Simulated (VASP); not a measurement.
Wanted: the native input for a VASP 6.6.1 run.

- Task: single point
- Functional: PBEsol
- Potentials or basis: VASP PAW PBE potentials, release 64 (Y_sv)
- Cutoff: 500 eV
- k mesh: 6 × 6 × 4
- Occupations: gaussian, width 0.1 eV
- Spin: no spin polarisation
- Dipole correction: no
- Further INCAR settings: ALGO = Normal; EDIFF = 1e-06; NBANDS = 24

The structure of Y lies in POSCAR:

```
Y
1.0
    4.7109923454      0.0000000000      0.0000000000
   -2.3554961728      4.0798390482      0.0000000000
    0.0000000000      0.0000000000      5.3447785157
Y
3
Direct
    0.2254000000      0.0000000000      0.3333333333
    0.0000000000      0.2254000000      0.6666666667
    0.7746000000      0.7746000000      0.0000000000
```

The input as run:

INCAR

```
  PREC = Accurate
  ENCUT = 500
  EDIFF = 1E-6
  ISMEAR = 0
  SIGMA = 0.1
  LREAL = F
  LASPH = T
  NELM = 120
  ALGO = Normal
  ISIF = 2
  LWAVE = F
  LCHARG = F
  GGA = PS
  NBANDS = 24
  GGA_COMPAT = F
```

KPOINTS

```
Automatic mesh
0
Gamma
  6 6 4
```

Potentials or basis: VASP PAW PBE potentials, release 64 (Y_sv).

Command:

```sh
$ cat potpaw_PBE.64/Y_sv/POTCAR > POTCAR
$ mpirun -np 1 vasp_std > vasp.out
```

Results of the run:

```json
{
  "Pressure": "-0.7 GPa",
  "Largest force": "2.858 eV/Å",
  "Band gap on the k mesh": "zero (an odd number of electrons rules out a gap without spin polarisation)"
}
```

Caveat: the stress differs along the axes, from -3 to 4 GPa; the PAW data sets were made with another functional, which shifts forces and pressure a little.

Run time: 71 s on 1 thread of Intel Xeon 8481C, on a shared host, peak memory 0.24 GiB.
